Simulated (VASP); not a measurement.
# In2Se3 in VASP: single point with PBE+D3(BJ)

Aim: the single point of In2Se3 with PBE+D3(BJ).

All numbers are computed with VASP 6.6.1; they aren't measurements. Logs are shortened: lines on timing, memory, paths and dates and some standing lists are left out, and cuts for length are marked.

**1. The cell of the first run**

The cell holds a slab with vacuum, 5 atoms: a = 4.044 Å, b = 4.044 Å, c = 27.637 Å, α = 90.00°, β = 90.00°, γ = 120.00°.

**2. Single point, PBE+D3(BJ)**

Contents of INCAR:

```
SYSTEM = In2Se3
  PREC = Accurate
  ENCUT = 400
  EDIFF = 1E-6
  ISMEAR = 0
  SIGMA = 0.04
  LREAL = .False.
  LASPH = .True.
  NELM = 120
  ALGO = Normal
  ISIF = 2
  LWAVE = .False.
  LCHARG = .True.
  LDIPOL = .True.
  IDIPOL = 3
  DIPOL = 0.5 0.5 0.618
  GGA = PE
  IVDW = 12
  LELF = .True.
  LVHAR = .True.
  LVACPOTAV = .True.
  NBANDS = 30
  GGA_COMPAT = .False.
  NELMDL = -8
```

Contents of KPOINTS:

```
regular mesh
0
Gamma
  9 9 1
  0 0 0
```

Contents of POSCAR:

```
In2Se3
1.0
    4.0442888148      0.0000000000      0.0000000000
   -2.0221444074      3.5024568539      0.0000000000
    0.0000000000      0.0000000000     27.6368396664
Se In
3 2
Direct
    0.6666666667      0.0000000000      0.4909527770
    0.0000000000      0.6666666667      0.6302491680
    0.6666666667      0.0000000000      0.7393412922
    0.0000000000      0.6666666667      0.5385170470
    0.3333333333      0.3333333333      0.6909783651
```

Potentials or basis: VASP PAW PBE potentials, release 64 (Se, In_d).

Started as:

```
cat potpaw_PBE.64/Se/POTCAR potpaw_PBE.64/In_d/POTCAR > POTCAR
mpirun -np 1 vasp_std > vasp.out
```

OUTCAR:

```text
SYSTEM = In2Se3
   PREC = Accurate
   ENCUT = 400
   EDIFF = 1E-6
   ISMEAR = 0
   LREAL = .False.
   LASPH = .True.
   NELM = 120
   ISIF = 2
   GGA = PE
   IVDW = 12
   NELMDL = -8
 IVDW          = 12

 ion  position               nearest neighbor table
   1  0.667  0.000  0.491-   4 2.68   4 2.68   4 2.68
   2  0.000  0.667  0.630-   4 2.54   5 2.88   5 2.88   5 2.88
   3  0.667  0.000  0.739-   5 2.69   5 2.69   5 2.69
   4  0.000  0.667  0.539-   2 2.54   1 2.68   1 2.68   1 2.68
   5  0.333  0.333  0.691-   3 2.69   3 2.69   3 2.69   2 2.88   2 2.88   2 2.88

  LATTYP: Found a hexagonal cell.
 ALAT       =     4.0442888148
 C/A-ratio  =     6.8335474868

  Lattice vectors:

 A1 = (   4.0442888148,   0.0000000000,   0.0000000000)
 A2 = (  -2.0221444074,   3.5024568539,   0.0000000000)
 A3 = (   0.0000000000,   0.0000000000,  27.6368396664)

Analysis of symmetry for initial positions (statically):
=====================================================================
 Subroutine PRICEL returns:
 Original cell was already a primitive cell.

 Routine SETGRP: Setting up the symmetry group for a
 hexagonal supercell.

 Subroutine GETGRP returns: Found  6 space group operations
 (whereof  1 operations were pure point group operations)
 out of a pool of 24 trial point group operations.

The static configuration has the point symmetry C_1 .
 The point group associated with its full space group is C_3v.

Analysis of symmetry for dynamics (positions and initial velocities):
=====================================================================
 Subroutine PRICEL returns:
 Original cell was already a primitive cell.

 Routine SETGRP: Setting up the symmetry group for a
 hexagonal supercell.

 Subroutine GETGRP returns: Found  6 space group operations
 (whereof  1 operations were pure point group operations)
 out of a pool of 24 trial point group operations.

The dynamic configuration has the point symmetry C_1 .
 The point group associated with its full space group is C_3v.

 Subroutine INISYM returns: Found  6 space group operations
 (whereof  1 operations are pure point group operations),
 and found     1 'primitive' translations

----------------------------------------------------------------------------------------

                                     Primitive cell

  volume of cell :     391.4744

  direct lattice vectors                    reciprocal lattice vectors
     4.044288815  0.000000000  0.000000000     0.247262262  0.142756933  0.000000000
[... 85 lines left out ...]
   ISIF   =      2    stress and relaxation
   ISYM   =      2    0-nonsym 1-usesym 2-fastsym
   POTIM  = 0.5000    time-step for ionic-motion
   TEBEG  =    0.0;   TEEND  =   0.0 temperature during run
   PSTRESS=    0.0 pullay stress
   NELECT =      44.0000    total number of electrons
   NUPDOWN=      -1.0000    fix difference up-down
   EMIN   =  10.00;   EMAX   =-10.00  energy-range for DOS
   EFERMI =   0.00;   METHOD = LEGACY
   ISMEAR =     0;   SIGMA  =   0.04  broadening in eV -4-tet -1-fermi 0-gaus
   EFERMI_NEDOS =   21; number of points for ismear=-14 and -15
   IALGO  =     38    algorithm
   IMIX   =      4    mixing-type and parameters
     AMIX     =   0.40;   BMIX     =  1.00
     AMIX_MAG =   1.60;   BMIX_MAG =  1.00
  volume/ion in A,a.u.               =      78.29       528.36
  Fermi-wavevector in a.u.,A,eV,Ry     =   0.790056  1.492990  8.492603  0.624189
  Thomas-Fermi vector in A             =   1.895321
   LORBIT       =      0    0 simple, 1 ext, 2 COOP (PROOUT), +10 PAW based schemes
   GGA     = PE    functional components
   LHFCALC =     F    Hartree Fock is set to
   AEXX    =    0.0000 exact exchange contribution
   IVDW    =    12    specifies the selected vdW correction
   LEPSILON=     F    determine dielectric tensor
   LRPA    =     F    only Hartree local field effects (RPA)
 non-spin polarized calculation
 Gauss-broadening in eV      SIGMA  =   0.04
  energy-cutoff  :      400.00
  volume of cell :      391.47
 maximum number of plane-waves:      7189
 NGX is ok and might be reduce to    28
   NGX = 13   NGY = 13   NGZ = 91

 dipolmoment           0.000000      0.000000     -0.000008 electrons x Angstroem

 number of electron      44.0000001 magnetization

 dipolmoment           0.000000      0.000000      0.087484 electrons x Angstroem

 Free energy of the ion-electron system (eV)
  ---------------------------------------------------
  ext. energy  EPLUGINS =         0.00000000
  ---------------------------------------------------
  free energy    TOTEN  =       -18.14837572 eV

  energy without entropy =      -18.14837572  energy(sigma->0) =      -18.14837572

 E-fermi :  -2.2623     XC(G=0):  -3.6033

 val. band max:       -2.4630246345   @ k =   0.1111   0.0000   0.0000
 cond. band min:      -1.5590444610   @ k =   0.0000   0.0000   0.0000
 fundamental gap:      0.9039801735
 Fermi energy:        -2.2622825577

 k-point     1 :       0.0000    0.0000    0.0000
  band No.  band energies     occupation
      1     -17.1437      2.00000
      2     -17.0088      2.00000
      3     -17.0088      2.00000
      4     -16.9046      2.00000
      5     -16.9046      2.00000
      6     -16.2498      2.00000
[... 385 lines left out ...]
     29       4.8092      0.00000
     30       5.0408      0.00000

------------------------ aborting loop because EDIFF is reached ----------------------------------------

 Edisp (eV)   -1.25830

 E8    (eV) :    -0.5880

  FORCE on cell =-STRESS in cart. coord.  units (eV):
  Direction    XX          YY          ZZ          XY          YZ          ZX
  --------------------------------------------------------------------------------------
  -------------------------------------------------------------------------------------
  Total      -0.36000    -0.36000    -0.70646     0.00000     0.00000     0.00000
  in kB      -1.47335    -1.47335    -2.89130     0.00000     0.00000     0.00000
  external pressure =       -1.95 kB  Pullay stress =        0.00 kB

 VOLUME and BASIS-vectors are now :
 -----------------------------------------------------------------------------
  energy-cutoff  :      400.00
  volume of cell :      391.47
      direct lattice vectors                 reciprocal lattice vectors
     4.044288815  0.000000000  0.000000000     0.247262262  0.142756933  0.000000000
    -2.022144407  3.502456854  0.000000000     0.000000000  0.285513867  0.000000000
     0.000000000  0.000000000 27.636839666     0.000000000  0.000000000  0.036183587

 POSITION                                       TOTAL-FORCE (eV/Angst)
 -----------------------------------------------------------------------------------
      2.69619      0.00000     13.56838         0.000000      0.000000      0.304586
     -1.34810      2.33497     17.41810         0.000000      0.000000     -0.061116
      2.69619      0.00000     20.43306         0.000000     -0.000000     -0.011049
     -1.34810      2.33497     14.88291        -0.000000     -0.000000     -0.225126
      0.67405      1.16749     19.09646         0.000000      0.000000     -0.007294
 -----------------------------------------------------------------------------------
    total drift:                               -0.000060      0.000012     -0.000115

  FREE ENERGIE OF THE ION-ELECTRON SYSTEM (eV)
  ---------------------------------------------------
  free  energy   TOTEN  =       -19.4066747110 eV

  energy  without entropy=      -19.4066747110  energy(sigma->0) =      -19.40667471

 vacuum level on the upper side and lower side of the slab         3.849         2.732
```

OSZICAR:

```text
N       E                     dE             d eps       ncg     rms          rms(c)
DAV:   1     0.326000723443E+03    0.32600E+03   -0.15706E+04   800   0.985E+02
DAV:   2     0.182811070201E+02   -0.30772E+03   -0.30108E+03   900   0.268E+02
DAV:   3    -0.175499606852E+02   -0.35831E+02   -0.35609E+02   900   0.115E+02
[... 18 lines left out ...]
DAV:  22    -0.181483625452E+02   -0.17848E-04   -0.60726E-07   654   0.216E-03    0.606E-04
DAV:  23    -0.181483700951E+02   -0.75498E-05   -0.96932E-08   636   0.145E-03    0.323E-04
DAV:  24    -0.181483731470E+02   -0.30519E-05   -0.33974E-08   612   0.905E-04    0.377E-04
DAV:  25    -0.181483754177E+02   -0.22707E-05   -0.61732E-08   616   0.749E-04    0.264E-04
DAV:  26    -0.181483757239E+02   -0.30612E-06   -0.10171E-08   580   0.517E-04
   1 F= -.19406675E+02 E0= -.19406675E+02  d E =-.195135E-13
```

stdout:

```text
POSCAR found type information on POSCAR SeIn
 POSCAR found :  2 types and       5 ions
 scaLAPACK will be used
 LDA part: xc-table for (Slater+PW92), standard interpolation
 POSCAR, INCAR and KPOINTS ok, starting setup
 FFT: planning ... GRIDC
 FFT: planning ... GRID_SOFT
 FFT: planning ... GRID
 WAVECAR not read
 entering main loop
 -----------------------------------------------------------------------------
|                                                                             |
|           W    W    AA    RRRRR   N    N  II  N    N   GGGG   !!!           |
|           W    W   A  A   R    R  NN   N  II  NN   N  G    G  !!!           |
|           W    W  A    A  R    R  N N  N  II  N N  N  G       !!!           |
|           W WW W  AAAAAA  RRRRR   N  N N  II  N  N N  G  GGG   !            |
|           WW  WW  A    A  R   R   N   NN  II  N   NN  G    G                |
|           W    W  A    A  R    R  N    N  II  N    N   GGGG   !!!           |
|                                                                             |
|     Did not find any points to average over, which means that no vacuum     |
|     field-free region was found. Please increase the size of  your cell     |
|     in the dimension of the dipole correction to obtain accurate            |
|     workfunction values.                                                    |
|                                                                             |
 -----------------------------------------------------------------------------
```

Run time: 6.4 min. Hardware: 1 thread of Intel Xeon 8481C, shared host; peak memory 0.41 GiB.

Results:

| Item | Value |
| --- | --- |
| Free energy | -19.4067 eV |
| Largest force | 0.305 eV/Å |
| Band gap on the k mesh | 0.90 eV (least direct gap 0.97 eV) |
| Dispersion energy per atom | -0.252 eV |

Forces in eV/Å, atoms in the order of the input:
```
Se   0.000  0.000  0.305
Se   0.000  0.000 -0.061
Se   0.000  0.000 -0.011
In   0.000  0.000 -0.225
In   0.000  0.000 -0.007
```

Levels at points of the mesh, in eV from the valence-band top:
| k point | band 18 | band 19 | band 20 | band 21 | band 22 | band 23 | band 24 | band 25 | band 26 | band 27 |
| --- | --- | --- | --- | --- | --- | --- | --- | --- | --- | --- |
| (0.00, 0.00, 0.00) | -1.08 | -0.37 | -0.37 | -0.07 | -0.07 | 0.90 | 2.07 | 3.61 | 4.73 | 4.96 |

Caveat: spin-orbit coupling is left out, which moves the levels of the heavy elements.
